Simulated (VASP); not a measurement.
# ZnSiP2 (I-42d) in VASP: further runs

The runs below take ZnSiP2 through single point, with PBEsol, r2SCAN.

Everything below comes from runs of VASP 6.6.1. Logs are shortened: lines on timing, memory, paths and dates and some standing lists are left out, and cuts for length are marked.

**1. The cell of the first run**

It takes space group I-42d (No. 122, tetragonal). Conventional cell: a = 5.373 Å, b = 5.373 Å, c = 10.460 Å, α = 90.00°, β = 90.00°, γ = 90.00°. Within 3.1 Å of Zn (site symmetry -4) lie 4 P at 2.36 Å. Within 3.0 Å of P (site symmetry 2) lie 2 Si at 2.25 Å and 2 Zn at 2.36 Å. Within 3.0 Å of Si (site symmetry -4) lie 4 P at 2.25 Å.

**2. Single point, PBEsol**

The input, INCAR:

```
SYSTEM = ZnSiP2
PREC     = Accurate       ! precision mode
ENCUT    = 500            ! plane-wave cutoff, eV
EDIFF    = 1E-6           ! SCF threshold, eV
ISMEAR   = 0              ! smearing method
SIGMA    = 0.01           ! smearing width, eV
LREAL    = .False.        ! projectors in reciprocal space
LASPH    = .True.         ! aspherical terms in the spheres
NELM     = 120            ! most SCF steps
ALGO     = Normal         ! electronic algorithm
ISIF     = 2              ! what is computed and relaxed
LWAVE    = .False.        ! write WAVECAR
LCHARG   = .True.         ! write CHGCAR
GGA      = PS             ! functional
LELF     = .True.         ! ELF
LVHAR    = .True.       
NBANDS   = 36             ! bands
GGA_COMPAT= .False.
```

The input, KPOINTS:

```
Automatic mesh
0
Gamma
  6 6 6
  0 0 0
```

The input, POSCAR:

```
ZnSiP2
1.0
   -2.6867032364      2.6867032364      5.2300306318
    2.6867032364     -2.6867032364      5.2300306318
    2.6867032364      2.6867032364     -5.2300306318
Zn P Si
2 4 2
Direct
    0.7500000000      0.2500000000      0.5000000000
    0.0000000000      0.0000000000      0.0000000000
    0.1423012000      0.6250000000      0.0173012000
    0.6076988000      0.1250000000      0.9826988000
    0.8750000000      0.8576988000      0.4826988000
    0.3750000000      0.3923012000      0.5173012000
    0.2500000000      0.7500000000      0.5000000000
    0.5000000000      0.5000000000      0.0000000000
```

Potentials or basis: VASP PAW PBE potentials, release 64 (Zn, P, Si).

Command:

```bash
$ cat potpaw_PBE.64/Zn/POTCAR potpaw_PBE.64/P/POTCAR potpaw_PBE.64/Si/POTCAR > POTCAR
$ mpirun -np 1 vasp_std > vasp.out
```

OUTCAR:

```text
SYSTEM = ZnSiP2
   PREC = Accurate
   ENCUT = 500
   EDIFF = 1E-6
   ISMEAR = 0
   LREAL = .False.
   LASPH = .True.
   NELM = 120
   ISIF = 2
   GGA = PS

 ion  position               nearest neighbor table
   1  0.750  0.250  0.500-   3 2.36   5 2.36   4 2.36   6 2.36
   2  0.000  0.000  0.000-   6 2.36   4 2.36   5 2.36   3 2.36
   3  0.142  0.625  0.017-   7 2.25   8 2.25   1 2.36   2 2.36
   4  0.608  0.125  0.983-   7 2.25   8 2.25   1 2.36   2 2.36
   5  0.875  0.858  0.483-   7 2.25   8 2.25   2 2.36   1 2.36
   6  0.375  0.392  0.517-   7 2.25   8 2.25   2 2.36   1 2.36
   7  0.250  0.750  0.500-   3 2.25   4 2.25   5 2.25   6 2.25
   8  0.500  0.500  0.000-   3 2.25   4 2.25   5 2.25   6 2.25

  LATTYP: Found a body centered tetragonal cell.
 ALAT       =     5.3734064728
 C/A-ratio  =     1.9466350287

  Lattice vectors:

 A1 = (  -2.6867032364,   2.6867032364,   5.2300306318)
 A2 = (   2.6867032364,  -2.6867032364,   5.2300306318)
 A3 = (   2.6867032364,   2.6867032364,  -5.2300306318)

Analysis of symmetry for initial positions (statically):
=====================================================================
 Subroutine PRICEL returns:
 Original cell was already a primitive cell.

 Routine SETGRP: Setting up the symmetry group for a
 body centered tetragonal supercell.

 Subroutine GETGRP returns: Found  8 space group operations
 (whereof  4 operations were pure point group operations)
 out of a pool of 16 trial point group operations.

The static configuration has the point symmetry S_4 .
 The point group associated with its full space group is D_2d.

Analysis of symmetry for dynamics (positions and initial velocities):
=====================================================================
 Subroutine PRICEL returns:
 Original cell was already a primitive cell.

 Routine SETGRP: Setting up the symmetry group for a
 body centered tetragonal supercell.

 Subroutine GETGRP returns: Found  8 space group operations
 (whereof  4 operations were pure point group operations)
 out of a pool of 16 trial point group operations.

The dynamic configuration has the point symmetry S_4 .
 The point group associated with its full space group is D_2d.

 Subroutine INISYM returns: Found  8 space group operations
 (whereof  4 operations are pure point group operations),
 and found     1 'primitive' translations

----------------------------------------------------------------------------------------

                                     Primitive cell

  volume of cell :     151.0093

  direct lattice vectors                    reciprocal lattice vectors
    -2.686703236  2.686703236  5.230030632     0.000000000  0.186101685  0.095601735
     2.686703236 -2.686703236  5.230030632     0.186101685  0.000000000  0.095601735
     2.686703236  2.686703236 -5.230030632     0.186101685  0.186101685  0.000000000

  length of vectors
     6.464516144  6.464516144  6.464516144     0.209221244  0.209221244  0.263187527

  position of ions in fractional coordinates (direct lattice)
     0.750000000  0.250000000  0.500000000
     0.000000000  0.000000000  0.000000000
     0.142301200  0.625000000  0.017301200
     0.607698800  0.125000000  0.982698800
     0.875000000  0.857698800  0.482698800
     0.375000000  0.392301200  0.517301200
     0.250000000  0.750000000  0.500000000
     0.500000000  0.500000000  0.000000000

  ion indices of the primitive-cell ions
   primitive index   ion index
                 1           1
                 2           2
                 3           3
                 4           4
                 5           5
                 6           6
                 7           7
                 8           8

----------------------------------------------------------------------------------------

 KPOINTS: Automatic mesh

Automatic generation of k-mesh.
 Grid dimensions read from file:
 generate k-points for:    6    6    6

 Generating k-lattice:

  Cartesian coordinates                     Fractional coordinates (reciprocal lattice)
     0.000000000  0.031016948  0.015933622     0.166666667 -0.000000000  0.000000000
     0.031016948  0.000000000  0.015933622    -0.000000000  0.166666667  0.000000000
     0.031016948  0.031016948  0.000000000     0.000000000  0.000000000  0.166666667

  Length of vectors
     0.034870207  0.034870207  0.043864588

  Shift w.r.t. Gamma in fractional coordinates (k-lattice)
     0.000000000  0.000000000  0.000000000

 Subroutine IBZKPT returns following result:
 ===========================================

 Found     30 irreducible k-points:

 Following reciprocal coordinates:
            Coordinates               Weight
  0.000000  0.000000  0.000000      1.000000
  0.166667  0.000000  0.000000      8.000000
  0.333333  0.000000 -0.000000      8.000000
  0.500000  0.000000  0.000000      4.000000
  0.166667  0.166667  0.000000      8.000000
  0.333333  0.166667 -0.000000     16.000000
[... 16 lines left out ...]
 -0.333333 -0.333333  0.166667      8.000000
 -0.166667 -0.333333  0.166667      8.000000
 [... further k-points ...]
   k-points           NKPTS =     30   k-points in BZ     NKDIM =     30   number of bands    NBANDS=     36
   number of dos      NEDOS =    301   number of ions     NIONS =      8
   total plane-waves  NPLWV = 110592
   dimension x,y,z NGX =    48 NGY =   48 NGZ =   48
   dimension x,y,z NGXF=    96 NGYF=   96 NGZF=   96
   ions per type =               2   4   2
   NGX,Y,Z   is equivalent  to a cutoff of  12.34, 12.34, 12.34 a.u.
   NGXF,Y,Z  is equivalent  to a cutoff of  24.69, 24.69, 24.69 a.u.
 SYSTEM =  ZnSiP2
   PREC   = accura    normal or accurate (medium, high low for compatibility)
   ISTART =      0    job   : 0-new  1-cont  2-samecut
   ICHARG =      2    charge: 1-file 2-atom 10-const
   ISPIN  =      1    spin polarized calculation?
   LNONCOLLINEAR =      F non collinear calculations
   LSORBIT =      F    spin-orbit coupling
   LASPH  =      T    aspherical Exc in radial PAW
   ENCUT  =  500.0 eV  36.75 Ry    6.06 a.u.  11.79 11.79 11.79*2*pi/ulx,y,z
   NELM   =    120;   NELMIN=  2; NELMDL= -5     # of ELM steps
   EDIFF  = 0.1E-05   stopping-criterion for ELM
   LREAL  =      F    real-space projection
   EDIFFG = 0.1E-04   stopping-criterion for IOM
   NSW    =      0    number of steps for IOM
   IBRION =     -1    ionic relax: 0-MD 1-quasi-New 2-CG
   NFREE  =      0    steps in history (QN), initial steepest desc. (CG)
   ISIF   =      2    stress and relaxation
   ISYM   =      2    0-nonsym 1-usesym 2-fastsym
   POTIM  = 0.5000    time-step for ionic-motion
   TEBEG  =    0.0;   TEEND  =   0.0 temperature during run
   PSTRESS=    0.0 pullay stress
   NELECT =      52.0000    total number of electrons
   NUPDOWN=      -1.0000    fix difference up-down
   EMIN   =  10.00;   EMAX   =-10.00  energy-range for DOS
   EFERMI =   0.00;   METHOD = LEGACY
   ISMEAR =     0;   SIGMA  =   0.01  broadening in eV -4-tet -1-fermi 0-gaus
   EFERMI_NEDOS =   21; number of points for ismear=-14 and -15
   IALGO  =     38    algorithm
   IMIX   =      4    mixing-type and parameters
     AMIX     =   0.40;   BMIX     =  1.00
     AMIX_MAG =   1.60;   BMIX_MAG =  1.00
  volume/ion in A,a.u.               =      18.88       127.38
  Fermi-wavevector in a.u.,A,eV,Ry     =   1.147470  2.168404 17.914625  1.316688
  Thomas-Fermi vector in A             =   2.284150
   LORBIT       =      0    0 simple, 1 ext, 2 COOP (PROOUT), +10 PAW based schemes
   GGA     = PS    functional components
   LHFCALC =     F    Hartree Fock is set to
   AEXX    =    0.0000 exact exchange contribution
   IVDW    =     0    specifies the selected vdW correction
   LEPSILON=     F    determine dielectric tensor
   LRPA    =     F    only Hartree local field effects (RPA)
 non-spin polarized calculation
 Gauss-broadening in eV      SIGMA  =   0.01
  energy-cutoff  :      500.00
  volume of cell :      151.01
 maximum number of plane-waves:      3850
   NGX = 23   NGY = 23   NGZ = 23

 number of electron      52.0000018 magnetization

 Free energy of the ion-electron system (eV)
  ---------------------------------------------------
  ext. energy  EPLUGINS =         0.00000000
  ---------------------------------------------------
  free energy    TOTEN  =       -40.23090180 eV

  energy without entropy =      -40.23090180  energy(sigma->0) =      -40.23090180

 E-fermi :   4.6747     XC(G=0):  -9.9811

 val. band max:        4.5735442085   @ k =   0.0000   0.0000   0.0000
 cond. band min:       5.7684977354   @ k =   0.0000   0.0000   0.0000
 fundamental gap:      1.1949535269
 Fermi energy:         4.6746898899

 k-point     1 :       0.0000    0.0000    0.0000
  band No.  band energies     occupation
      1      -8.4983      2.00000
      2      -5.5340      2.00000
      3      -5.5245      2.00000
      4      -5.5245      2.00000
      5      -4.0273      2.00000
      6      -2.2666      2.00000
[... 28 lines left out ...]
     35       9.7401      0.00000
     36      10.1849      0.00000

 k-point     2 :       0.1667    0.0000    0.0000
  band No.  band energies     occupation
      1      -8.3716      2.00000
      2      -5.8390      2.00000
      3      -5.6260      2.00000
      4      -5.5782      2.00000
      5      -3.7465      2.00000
      6      -2.3422      2.00000
[... 28 lines left out ...]
     35       9.6185      0.00000
     36      10.3958      0.00000

 k-point     3 :       0.3333    0.0000   -0.0000
  band No.  band energies     occupation
      1      -8.0225      2.00000
      2      -6.4588      2.00000
      3      -5.7914      2.00000
      4      -5.6870      2.00000
      5      -3.3271      2.00000
      6      -2.5267      2.00000
[... 28 lines left out ...]
     35       9.7843      0.00000
     36      10.4004      0.00000
[... 742 lines left out ...]
 k-point    23 :      -0.3333   -0.3333    0.1667
  band No.  band energies     occupation
      1      -7.8785      2.00000
      2      -6.7532      2.00000
      3      -5.7905      2.00000
      4      -5.7617      2.00000
      5      -3.0216      2.00000
      6      -2.5869      2.00000
[... 28 lines left out ...]
     35       9.6273      0.00000
     36      10.4867      0.00000

 k-point    24 :      -0.1667   -0.3333    0.1667
  band No.  band energies     occupation
      1      -8.1511      2.00000
      2      -6.4135      2.00000
      3      -5.7422      2.00000
      4      -5.5742      2.00000
      5      -3.2817      2.00000
      6      -2.4851      2.00000
[... 28 lines left out ...]
     35       9.2554      0.00000
     36       9.9351      0.00000

 [... further k-points ...]
[... 5 lines left out ...]
  --------------------------------------------------------------------------------------
  -------------------------------------------------------------------------------------
  Total       -0.5389484     -0.5389484     -0.4992199      0.0000000      0.0000000      0.0000000
  in kB       -5.7181312     -5.7181312     -5.2966203      0.0000000      0.0000000      0.0000000
  external PRESSURE =      -5.5776276 kB  Pullay stress =       0.0000000 kB

 VOLUME and BASIS-vectors are now :
 -----------------------------------------------------------------------------
  energy-cutoff  :      500.00
  volume of cell :      151.01
      direct lattice vectors                 reciprocal lattice vectors
    -2.686703236  2.686703236  5.230030632     0.000000000  0.186101685  0.095601735
     2.686703236 -2.686703236  5.230030632     0.186101685  0.000000000  0.095601735
     2.686703236  2.686703236 -5.230030632     0.186101685  0.186101685  0.000000000

 POSITION                                       TOTAL-FORCE (eV/Angst)
 -----------------------------------------------------------------------------------
     -0.00000      2.68670      2.61502         0.000000     -0.000000      0.000000
      0.00000      0.00000      0.00000         0.000000      0.000000     -0.000000
      1.34335     -1.25039      3.92252         0.000000     -0.144948     -0.000000
      1.34335      3.93709     -1.30751         0.000000      0.144948      0.000000
      1.25039      1.34335      6.53754         0.144948      0.000000      0.000000
      1.43632      1.34335      1.30751        -0.144948     -0.000000     -0.000000
      2.68670     -0.00000      2.61502         0.000000      0.000000     -0.000000
      0.00000      0.00000      5.23003         0.000000      0.000000      0.000000
 -----------------------------------------------------------------------------------
    total drift:                               -0.000001     -0.000001     -0.000003

  FREE ENERGIE OF THE ION-ELECTRON SYSTEM (eV)
  ---------------------------------------------------
  free  energy   TOTEN  =       -40.2309018022 eV

  energy  without entropy=      -40.2309018022  energy(sigma->0) =      -40.23090180
```

Wall time 5.9 min (1 thread of Oxide Virtual Turin-like, shared host); peak memory 0.36 GiB.

Results:

| Item | Value |
| --- | --- |
| Free energy | -40.2309 eV |
| Pressure | -0.6 GPa |
| Largest force | 0.145 eV/Å |
| Band gap on the k mesh | 1.20 eV |

Forces in eV/Å, atoms in the order of the input:
```
Zn   0.000  0.000  0.000
Zn   0.000  0.000  0.000
P    0.000 -0.145  0.000
P    0.000  0.145  0.000
P    0.145  0.000  0.000
P   -0.145  0.000  0.000
Si   0.000  0.000  0.000
Si   0.000  0.000  0.000
```

Levels at points of the mesh, in eV from the valence-band top:
| k point | band 22 | band 23 | band 24 | band 25 | band 26 | band 27 | band 28 | band 29 | band 30 | band 31 |
| --- | --- | --- | --- | --- | --- | --- | --- | --- | --- | --- |
| (0.00, 0.00, 0.00) | -2.37 | -2.37 | -0.13 | -0.13 | 0.00 | 1.20 | 1.80 | 2.59 | 3.28 | 3.28 |
| (0.50, 0.00, 0.00) | -2.76 | -2.19 | -1.78 | -1.47 | -0.81 | 2.70 | 2.82 | 2.95 | 4.14 | 4.24 |
| (0.50, 0.50, 0.00) | -1.84 | -1.04 | -1.04 | -0.56 | -0.56 | 1.94 | 1.94 | 3.09 | 3.09 | 3.85 |
| (0.50, 0.50, 0.50) | -2.20 | -1.91 | -1.91 | -1.14 | -1.14 | 1.42 | 1.42 | 1.63 | 1.63 | 2.48 |

Caveat: the PAW data sets were made with another functional, which shifts forces and pressure a little.

**3. Single point, r2SCAN**

POSCAR is that of step 2.

The input, INCAR.step1:

```
SYSTEM = ZnSiP2
PREC = Accurate
ENCUT = 550
ISMEAR = 0
SIGMA = 0.01
LREAL = .False.
LASPH = .True.
NELM = 120
NBANDS = 36
GGA = PE
ALGO = Normal
EDIFF = 1E-5
LWAVE = .True.
LCHARG = .False.
GGA_COMPAT = .False.
```

The input, INCAR.step2:

```
SYSTEM = ZnSiP2
PREC = Accurate
ENCUT = 550
EDIFF = 1E-6
ISMEAR = 0
SIGMA = 0.01
LREAL = .False.
LASPH = .True.
NELM = 120
ALGO = Normal
ISIF = 2
LWAVE = .False.
LCHARG = .False.
METAGGA = R2SCAN
LMIXTAU = .True.
NBANDS = 36
ISTART = 1
GGA_COMPAT = .False.
```

KPOINTS is that of step 2.

Potentials or basis: VASP PAW PBE potentials, release 64 (Zn, P, Si).

Command:

```bash
$ cat potpaw_PBE.64/Zn/POTCAR potpaw_PBE.64/P/POTCAR potpaw_PBE.64/Si/POTCAR > POTCAR
$ cp INCAR.step1 INCAR
$ mpirun -np 1 vasp_std > vasp.out
$ cp INCAR.step2 INCAR
$ mpirun -np 1 vasp_std > vasp.out
```

It took 31 min on 1 thread of Oxide Virtual Turin-like, shared host; peak memory 0.43 GiB.

Results (log left out):

- Free energy: -74.5005 eV
- Pressure: 0.0 GPa
- Band gap on the k mesh: 1.57 eV

Levels at points of the mesh, in eV from the valence-band top:
```
           k point  band 23  band 24  band 25  band 26  band 27  band 28  band 29  band 30
(0.00, 0.00, 0.00)    -2.43    -0.13    -0.13     0.00     1.57     2.19     3.21     3.63
(0.50, 0.00, 0.00)    -2.22    -1.81    -1.49    -0.80     3.06     3.19     3.33     4.58
(0.50, 0.50, 0.00)    -1.08    -1.08    -0.57    -0.57     2.39     2.39     3.52     3.52
(0.50, 0.50, 0.50)    -1.95    -1.95    -1.16    -1.16     1.79     1.79     2.01     2.01
```

Caveat: the PAW data sets were made with another functional, which shifts forces and pressure a little. A k mesh can miss the band edges.

(Part 1 of 2 ends here.)
